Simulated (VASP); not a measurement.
# Ta4N3 (I4/mmm) in VASP: notebook

The runs below take Ta4N3 through single point, relaxation of cell and atoms, with PBEsol.

All numbers are computed with VASP 6.6.1; they aren't measurements. Logs are shortened: lines on timing, memory, paths and dates and some standing lists are left out, and cuts for length are marked.

## 1. The cell of the first run

The structure is tetragonal, space group I4/mmm (No. 139). Conventional cell: a = 4.357 Å, b = 4.357 Å, c = 8.545 Å, α = 90.00°, β = 90.00°, γ = 90.00°. Within 2.8 Å of Ta (site symmetry mmm) lie 4 N at 2.14 to 2.18 Å. Within 3.2 Å of Ta (site symmetry 4mm) lie 5 N at 2.18 to 2.23 Å and 12 Ta at 2.99 to 3.12 Å. Within 2.8 Å of N (site symmetry -4m2) lie 6 Ta at 2.14 to 2.18 Å. N (site symmetry 4/mmm) has 6 Ta at 2.18 to 2.23 Å within 2.9 Å.

## 2. Single point, PBEsol

File INCAR:

```
SYSTEM = Ta4N3
ALGO = Normal ; EDIFF = 1E-7
ENCUT = 520 ; GGA = PS
ISIF = 2 ; ISMEAR = 0
LASPH = .True. ; LCHARG = .False.
LREAL = .False. ; LWAVE = .False.
NBANDS = 38 ; NELM = 80
PREC = Accurate ; SIGMA = 0.1
```

File KPOINTS:

```
k-points
0
Gamma
  12 12 12
  0 0 0
```

File POSCAR:

```
Ta4N3
1.0
   -2.1785721947      2.1785721947      4.2726760247
    2.1785721947     -2.1785721947      4.2726760247
    2.1785721947      2.1785721947     -4.2726760247
Ta N
4 3
Direct
    0.0000000000      0.5000000000      0.5000000000
    0.2607537427      0.2607537427      0.0000000000
    0.5000000000      0.0000000000      0.5000000000
    0.7392462573      0.7392462573      0.0000000000
    0.7500000000      0.2500000000      0.5000000000
    0.0000000000      0.0000000000      0.0000000000
    0.2500000000      0.7500000000      0.5000000000
```

Potentials or basis: VASP PAW PBE potentials, release 64 (Ta_pv, N).

On the command line:

```sh
$ cat potpaw_PBE.64/Ta_pv/POTCAR potpaw_PBE.64/N/POTCAR > POTCAR
$ mpirun -np 1 vasp_std > vasp.out
```

OUTCAR:

```text
SYSTEM = Ta4N3
   EDIFF = 1E-7
   ENCUT = 520
   GGA = PS
   ISIF = 2
   ISMEAR = 0
   LASPH = .True.
   LREAL = .False.
   NELM = 80
   PREC = Accurate

 ion  position               nearest neighbor table
   1  0.000  0.500  0.500-   5 2.14   7 2.14   6 2.18   6 2.18   4 2.99   4 2.99   2 2.99   2 2.99
                             3 3.08   3 3.08   3 3.08   3 3.08   2 3.12   4 3.12   2 3.12   4 3.12
   2  0.261  0.261  0.000-   5 2.18   7 2.18   7 2.18   5 2.18   6 2.23   1 2.99   3 2.99   3 2.99
                             1 2.99   4 3.09   4 3.09   4 3.09   4 3.09   1 3.12   3 3.12   1 3.12
   3  0.500  0.000  0.500-   5 2.14   7 2.14   6 2.18   6 2.18   4 2.99   4 2.99   2 2.99   2 2.99
                             1 3.08   1 3.08   1 3.08   1 3.08   2 3.12   4 3.12   2 3.12   4 3.12
   4  0.739  0.739  0.000-   7 2.18   5 2.18   5 2.18   7 2.18   6 2.23   3 2.99   1 2.99   3 2.99
                             1 2.99   2 3.09   2 3.09   2 3.09   2 3.09   3 3.12   1 3.12   1 3.12
   5  0.750  0.250  0.500-   1 2.14   3 2.14   2 2.18   4 2.18   2 2.18   4 2.18
   6  0.000  0.000  0.000-   1 2.18   3 2.18   1 2.18   3 2.18   2 2.23   4 2.23
   7  0.250  0.750  0.500-   1 2.14   3 2.14   2 2.18   4 2.18   2 2.18   4 2.18

  LATTYP: Found a body centered tetragonal cell.
 ALAT       =     4.3571443894
 C/A-ratio  =     1.9612276495

  Lattice vectors:

 A1 = (  -2.1785721947,   2.1785721947,   4.2726760247)
 A2 = (   2.1785721947,  -2.1785721947,   4.2726760247)
 A3 = (   2.1785721947,   2.1785721947,  -4.2726760247)

Analysis of symmetry for initial positions (statically):
=====================================================================
 Subroutine PRICEL returns:
 Original cell was already a primitive cell.

 Routine SETGRP: Setting up the symmetry group for a
 body centered tetragonal supercell.

 Subroutine GETGRP returns: Found 16 space group operations
 (whereof 16 operations were pure point group operations)
 out of a pool of 16 trial point group operations.

The static configuration has the point symmetry D_4h.

Analysis of symmetry for dynamics (positions and initial velocities):
=====================================================================
 Subroutine PRICEL returns:
 Original cell was already a primitive cell.

 Routine SETGRP: Setting up the symmetry group for a
 body centered tetragonal supercell.

 Subroutine GETGRP returns: Found 16 space group operations
 (whereof 16 operations were pure point group operations)
 out of a pool of 16 trial point group operations.

The dynamic configuration has the point symmetry D_4h.

 Subroutine INISYM returns: Found 16 space group operations
 (whereof 16 operations are pure point group operations),
 and found     1 'primitive' translations

----------------------------------------------------------------------------------------

                                     Primitive cell

  volume of cell :      81.1155

  direct lattice vectors                    reciprocal lattice vectors
    -2.178572195  2.178572195  4.272676025     0.000000000  0.229508116  0.117022680
     2.178572195 -2.178572195  4.272676025     0.229508116  0.000000000  0.117022680
     2.178572195  2.178572195 -4.272676025     0.229508116  0.229508116  0.000000000

  length of vectors
     5.267647865  5.267647865  5.267647865     0.257620424  0.257620424  0.324573490

  position of ions in fractional coordinates (direct lattice)
     0.000000000  0.500000000  0.500000000
     0.260753743  0.260753743  0.000000000
     0.500000000  0.000000000  0.500000000
     0.739246257  0.739246257  0.000000000
     0.750000000  0.250000000  0.500000000
     0.000000000  0.000000000  0.000000000
     0.250000000  0.750000000  0.500000000

  ion indices of the primitive-cell ions
   primitive index   ion index
                 1           1
                 2           2
                 3           3
                 4           4
                 5           5
                 6           6
                 7           7

----------------------------------------------------------------------------------------

 KPOINTS: k-points

Automatic generation of k-mesh.
 Grid dimensions read from file:
 generate k-points for:   12   12   12

 Generating k-lattice:

  Cartesian coordinates                     Fractional coordinates (reciprocal lattice)
     0.000000000  0.019125676  0.009751890     0.083333333  0.000000000  0.000000000
     0.019125676  0.000000000  0.009751890     0.000000000  0.083333333  0.000000000
     0.019125676  0.019125676  0.000000000     0.000000000  0.000000000  0.083333333

  Length of vectors
     0.021468369  0.021468369  0.027047791

  Shift w.r.t. Gamma in fractional coordinates (k-lattice)
     0.000000000  0.000000000  0.000000000

 Subroutine IBZKPT returns following result:
 ===========================================

 Found    163 irreducible k-points:

 Following reciprocal coordinates:
[... 32 lines left out ...]
   NSW    =      0    number of steps for IOM
   IBRION =     -1    ionic relax: 0-MD 1-quasi-New 2-CG
   NFREE  =      0    steps in history (QN), initial steepest desc. (CG)
   ISIF   =      2    stress and relaxation
   ISYM   =      2    0-nonsym 1-usesym 2-fastsym
   POTIM  = 0.5000    time-step for ionic-motion
   TEBEG  =    0.0;   TEEND  =   0.0 temperature during run
   PSTRESS=    0.0 pullay stress
   NELECT =      59.0000    total number of electrons
   NUPDOWN=      -1.0000    fix difference up-down
   EMIN   =  10.00;   EMAX   =-10.00  energy-range for DOS
   EFERMI =   0.00;   METHOD = LEGACY
   ISMEAR =     0;   SIGMA  =   0.10  broadening in eV -4-tet -1-fermi 0-gaus
   EFERMI_NEDOS =   21; number of points for ismear=-14 and -15
   IALGO  =     38    algorithm
   IMIX   =      4    mixing-type and parameters
     AMIX     =   0.40;   BMIX     =  1.00
     AMIX_MAG =   1.60;   BMIX_MAG =  1.00
  volume/ion in A,a.u.               =      11.59        78.20
  Fermi-wavevector in a.u.,A,eV,Ry     =   1.472282  2.782209 29.492166  2.167613
  Thomas-Fermi vector in A             =   2.587315
   LORBIT       =      0    0 simple, 1 ext, 2 COOP (PROOUT), +10 PAW based schemes
   GGA     = PS    functional components
   LHFCALC =     F    Hartree Fock is set to
   AEXX    =    0.0000 exact exchange contribution
   IVDW    =     0    specifies the selected vdW correction
   LEPSILON=     F    determine dielectric tensor
   LRPA    =     F    only Hartree local field effects (RPA)
 non-spin polarized calculation
 Gauss-broadening in eV      SIGMA  =   0.10
  energy-cutoff  :      520.00
  volume of cell :       81.12
 maximum number of plane-waves:      2212
   NGX = 19   NGY = 19   NGZ = 19

 number of electron      59.0000004 magnetization

 Free energy of the ion-electron system (eV)
  ---------------------------------------------------
  ext. energy  EPLUGINS =         0.00000000
  ---------------------------------------------------
  free energy    TOTEN  =       -83.63761570 eV

  energy without entropy =      -83.62588505  energy(sigma->0) =      -83.63175037

 E-fermi :   8.2528     XC(G=0): -13.4385

 val. band max:        8.2499077064   @ k =  -0.2500   0.2500   0.1667
 cond. band min:       8.2650248009   @ k =   0.1667   0.1667   0.1667
 fundamental gap:      0.0151170945
 Fermi energy:         8.2528228053

 k-point     1 :       0.0000    0.0000    0.0000
  band No.  band energies     occupation
      1     -27.4651      2.00000
      2     -27.4651      2.00000
      3     -27.3581      2.00000
      4     -27.1042      2.00000
      5     -27.1042      2.00000
      6     -26.9530      2.00000
[... 30 lines left out ...]
     37      11.5995      0.00000
     38      12.1924      0.00000

 k-point     2 :       0.0833    0.0000    0.0000
  band No.  band energies     occupation
      1     -27.4730      2.00000
      2     -27.4601      2.00000
      3     -27.3464      2.00000
      4     -27.1114      2.00000
      5     -27.1091      2.00000
      6     -26.9919      2.00000
[... 30 lines left out ...]
     37      11.7715      0.00000
     38      12.3794      0.00000
[... 859 lines left out ...]
     37      11.4532      0.00000
     38      12.0307      0.00000

 k-point    24 :      -0.4167    0.1667   -0.0000
  band No.  band energies     occupation
      1     -27.5956      2.00000
      2     -27.4307      2.00000
      3     -27.2502      2.00000
      4     -27.1901      2.00000
      5     -27.1316      2.00000
      6     -27.0981      2.00000
[... 30 lines left out ...]
     37      11.2406      0.00000
     38      12.2597      0.00000

 [... further k-points ...]

------------------------ aborting loop because EDIFF is reached ----------------------------------------

  FORCE on cell =-STRESS in cart. coord.  units (eV):
  Direction    XX          YY          ZZ          XY          YZ          ZX
  --------------------------------------------------------------------------------------
  -------------------------------------------------------------------------------------
  Total        0.3479362      0.3479362      0.3941995      0.0000000      0.0000000      0.0000000
  in kB        6.8723677      6.8723677      7.7861501      0.0000000      0.0000000      0.0000000
  external PRESSURE =       7.1769618 kB  Pullay stress =       0.0000000 kB

 VOLUME and BASIS-vectors are now :
 -----------------------------------------------------------------------------
  energy-cutoff  :      520.00
  volume of cell :       81.12
      direct lattice vectors                 reciprocal lattice vectors
    -2.178572195  2.178572195  4.272676025     0.000000000  0.229508116  0.117022680
     2.178572195 -2.178572195  4.272676025     0.229508116  0.000000000  0.117022680
     2.178572195  2.178572195 -4.272676025     0.229508116  0.229508116  0.000000000

 POSITION                                       TOTAL-FORCE (eV/Angst)
 -----------------------------------------------------------------------------------
      2.17857      0.00000      0.00000        -0.000000     -0.000000      0.000000
      0.00000      0.00000      2.22823         0.000000      0.000000      0.032870
      0.00000      2.17857      0.00000        -0.000000     -0.000000      0.000000
      0.00000      0.00000      6.31712        -0.000000     -0.000000     -0.032870
      0.00000      2.17857      2.13634        -0.000000     -0.000000      0.000000
      0.00000      0.00000      0.00000        -0.000000     -0.000000      0.000000
      2.17857      0.00000      2.13634        -0.000000     -0.000000      0.000000
 -----------------------------------------------------------------------------------
    total drift:                                0.000000      0.000000     -0.000000

  FREE ENERGIE OF THE ION-ELECTRON SYSTEM (eV)
  ---------------------------------------------------
  free  energy   TOTEN  =       -83.6376156963 eV

  energy  without entropy=      -83.6258850486  energy(sigma->0) =      -83.63175037
```

Wall time 6 min (1 thread of Intel Xeon 6975P-C (Granite Rapids), shared host); peak memory 0.51 GiB.

Results:

```
Free energy            : -83.6376 eV
Pressure               : 0.7 GPa
Largest force          : 0.033 eV/Å
Band gap on the k mesh : zero (an odd number of electrons rules out a gap without spin polarisation)
```

Forces on the atoms (eV/Å):
```
Ta   0.000  0.000  0.000
Ta   0.000  0.000  0.033
Ta   0.000  0.000  0.000
Ta   0.000  0.000 -0.033
N    0.000  0.000  0.000
N    0.000  0.000  0.000
N    0.000  0.000  0.000
```

Stress tensor (GPa, compression positive):
```
0.69 0.00 0.00
0.00 0.69 0.00
0.00 0.00 0.78
```

Caveat: the PAW data sets were made with another functional, which shifts forces and pressure a little; spin-orbit coupling is left out, which moves the levels of the heavy elements; an odd number of electrons without spin polarisation forces a metal; a magnetic or distorted state may lie lower.

## 3. Single point, PBEsol (11.94 Å³/atom)

This run uses another cell than the first one, of 11.94 Å³/atom.

File INCAR:

```
SYSTEM = Ta4N3
PREC = Accurate
ENCUT = 520
EDIFF = 1E-6
ISMEAR = 0
SIGMA = 0.1
LREAL = .FALSE.
LASPH = .TRUE.
NELM = 100
ALGO = Normal
ISIF = 2
LWAVE = .FALSE.
LCHARG = .TRUE.
GGA = PS
LELF = .TRUE.
LVHAR = .TRUE.
NBANDS = 38
```

File KPOINTS:

```
Automatic mesh
0
G
  12 12 12
  0 0 0
```

File POSCAR:

```
Ta4N3
1.0
   -2.2000749321      2.2000749321      4.3152519340
    2.2000749321     -2.2000749321      4.3152519340
    2.2000749321      2.2000749321     -4.3152519340
Ta N
4 3
Direct
    0.0000000000      0.5000000000      0.5000000000
    0.2604736008      0.2604736008      0.0000000000
    0.5000000000      0.0000000000      0.5000000000
    0.7395263992      0.7395263992      0.0000000000
    0.7500000000      0.2500000000      0.5000000000
    0.0000000000      0.0000000000      0.0000000000
    0.2500000000      0.7500000000      0.5000000000
```

Potentials or basis: VASP PAW PBE potentials, release 64 (Ta_pv, N).

On the command line:

```sh
$ cat potpaw_PBE.64/Ta_pv/POTCAR potpaw_PBE.64/N/POTCAR > POTCAR
$ mpirun -np 1 vasp_std > vasp.out
```

Wall time 4.3 min (1 thread of Intel Xeon 6975P-C (Granite Rapids), shared host); peak memory 0.51 GiB.

The run converged. Its results:

- Free energy: -83.5774 eV
- Pressure: -8.6 GPa
- Largest force: 0.019 eV/Å
- Band gap on the k mesh: zero (an odd number of electrons rules out a gap without spin polarisation)

Forces in eV/Å, atoms in the order of the input:
```
Ta   0.000  0.000  0.000
Ta   0.000  0.000  0.019
Ta   0.000  0.000  0.000
Ta   0.000  0.000 -0.019
N    0.000  0.000  0.000
N    0.000  0.000  0.000
N    0.000  0.000  0.000
```

Levels at points of the mesh, in eV from the Fermi level:
| k point | band 27 | band 28 | band 29 | band 30 | band 31 | band 32 | band 33 | band 34 |
| --- | --- | --- | --- | --- | --- | --- | --- | --- |
| (0.00, 0.00, 0.00) | -1.19 | -1.19 | -0.91 | -0.59 | -0.59 | 0.86 | 0.96 | 0.96 |
| (0.50, 0.00, 0.00) | -1.47 | -1.23 | -0.47 | -0.06 | 0.65 | 1.11 | 1.31 | 2.43 |
| (0.50, 0.50, 0.00) | -1.61 | -1.50 | 1.23 | 1.32 | 1.35 | 2.24 | 2.32 | 2.60 |
| (0.50, 0.50, 0.50) | -3.92 | -3.60 | -2.70 | 0.86 | 0.86 | 1.46 | 2.37 | 2.74 |

Caveat: the cell stands under tension; the PAW data sets were made with another functional, which shifts forces and pressure a little; spin-orbit coupling is left out, which moves the levels of the heavy elements; an odd number of electrons without spin polarisation forces a metal; a magnetic or distorted state may lie lower.

## 4. Relaxation of cell and atoms, PBEsol

File INCAR:

```
  PREC = Accurate
  ENCUT = 600
  EDIFF = 1E-6
  ISMEAR = 0
  SIGMA = 0.1
  LREAL = False
  LASPH = True
  NELM = 100
  ALGO = Fast
  ISIF = 3
  LWAVE = False
  LCHARG = False
  GGA = PS
  IBRION = 2
  NSW = 100
  EDIFFG = -0.005
```

File KPOINTS:

```
Automatic mesh
0
Gamma
  12 12 12
```

File POSCAR:

```
Ta4N3
1.0
   -2.1785610376      2.1785610376      4.2733274927
    2.1785610376     -2.1785610376      4.2733274927
    2.1785610376      2.1785610376     -4.2733274927
Ta N
4 3
Direct
    0.0000000000      0.5000000000      0.5000000000
    0.2610869265      0.2610869265      0.0000000000
    0.5000000000      0.0000000000      0.5000000000
    0.7389130735      0.7389130735      0.0000000000
    0.7500000000      0.2500000000      0.5000000000
    0.0000000000      0.0000000000      0.0000000000
    0.2500000000      0.7500000000      0.5000000000
```

On the command line:

```sh
$ cat potpaw_PBE.64/Ta_pv/POTCAR potpaw_PBE.64/N/POTCAR > POTCAR
$ mpirun -np 1 vasp_std > vasp.out
```

Wall time 29 min (1 thread of Oxide Virtual Turin-like, shared host); peak memory 0.55 GiB.

It converged, with:

| Item | Value |
| --- | --- |
| Free energy | -83.6450 eV |
| Relaxed volume | 11.61 Å³/atom |
| Relaxed cell | a = 5.271 Å, b = 5.271 Å, c = 5.271 Å, α = 131.14°, β = 131.14°, γ = 71.58° |
| Space group after relaxing (to 0.1 Å) | I4/mmm (No. 139) |
| Energy gained by relaxing | 0.0 meV/atom |
| Ionic steps | 3 |
| Pressure after relaxing | 0.0 GPa |
| Largest force after relaxing | 0.003 eV/Å |
| Band gap on the k mesh | zero (an odd number of electrons rules out a gap without spin polarisation) |

Forces in eV/Å, atoms in the order of the input:
```
Ta   0.000  0.000  0.000
Ta   0.000  0.000  0.003
Ta   0.000  0.000  0.000
Ta   0.000  0.000 -0.003
N    0.000  0.000  0.000
N    0.000  0.000  0.000
N    0.000  0.000  0.000
```

Step by step:
```
step  energy change (eV)  largest force (eV/Å)  pressure (GPa)  volume (Å³)
   1              0.0000                0.0053            0.59        81.13
   2              0.0014                0.0027           -1.47        81.63
   3             -0.0003                0.0032            0.00        81.27
```

Final structure:
```
CELL_PARAMETERS angstrom
-2.17986 2.17986 4.27567
2.17986 -2.17986 4.27567
2.17986 2.17986 -4.27567
ATOMIC_POSITIONS crystal
Ta 0.00000 0.50000 0.50000
Ta 0.26110 0.26110 0.00000
Ta 0.50000 0.00000 0.50000
Ta 0.73890 0.73890 0.00000
N 0.75000 0.25000 0.50000
N 0.00000 0.00000 0.00000
N 0.25000 0.75000 0.50000
```

Levels at points of the mesh, in eV from the Fermi level:
| k point | band 27 | band 28 | band 29 | band 30 | band 31 | band 32 | band 33 | band 34 |
| --- | --- | --- | --- | --- | --- | --- | --- | --- |
| (0.00, 0.00, 0.00) | -1.24 | -1.24 | -0.95 | -0.61 | -0.61 | 0.90 | 0.98 | 0.98 |
| (0.50, 0.00, 0.00) | -1.55 | -1.26 | -0.46 | -0.06 | 0.66 | 1.14 | 1.35 | 2.53 |
| (0.50, 0.50, 0.00) | -1.61 | -1.55 | 1.27 | 1.36 | 1.40 | 2.33 | 2.41 | 2.72 |
| (0.50, 0.50, 0.50) | -3.96 | -3.73 | -2.80 | 0.89 | 0.89 | 1.53 | 2.48 | 2.84 |

Caveat: the PAW data sets were made with another functional, which shifts forces and pressure a little; spin-orbit coupling is left out, which moves the levels of the heavy elements; an odd number of electrons without spin polarisation forces a metal; a magnetic or distorted state may lie lower.

## 5. The runs side by side

| task | cell | cutoff (eV) | gap on the mesh (eV) | pressure (GPa) | largest force (eV/Å) |
| --- | --- | --- | --- | --- | --- |
| single point | a = 5.268 Å, angles 131.1, 131.1, 71.6°, 7 atoms, atomic positions A | 520 | none | 0.7 | 0.03 |
| single point | a = 5.320 Å, angles 131.1, 131.1, 71.6°, 7 atoms, atomic positions B | 520 | none | -8.6 | 0.02 |
| relaxation of cell and atoms | relaxed from a = 5.268 Å, angles 131.1, 131.1, 71.6°, 7 atoms, atomic positions C | 600 | none | 0.0 | - |

Alike in all rows: level PBEsol; potentials or basis VASP PAW PBE potentials, release 64 (Ta_pv, N); no spin polarisation; k mesh 12 × 12 × 12; smearing gaussian 0.1 eV.

Caveats: the PAW data sets were made with another functional, which shifts forces and pressure a little; spin-orbit coupling is left out, which moves the levels of the heavy elements; an odd number of electrons without spin polarisation forces a metal; a magnetic or distorted state may lie lower; the cell stands under tension (at least some runs).

Total energies depend on the potentials used, so only differences within one code and one set of settings carry meaning.
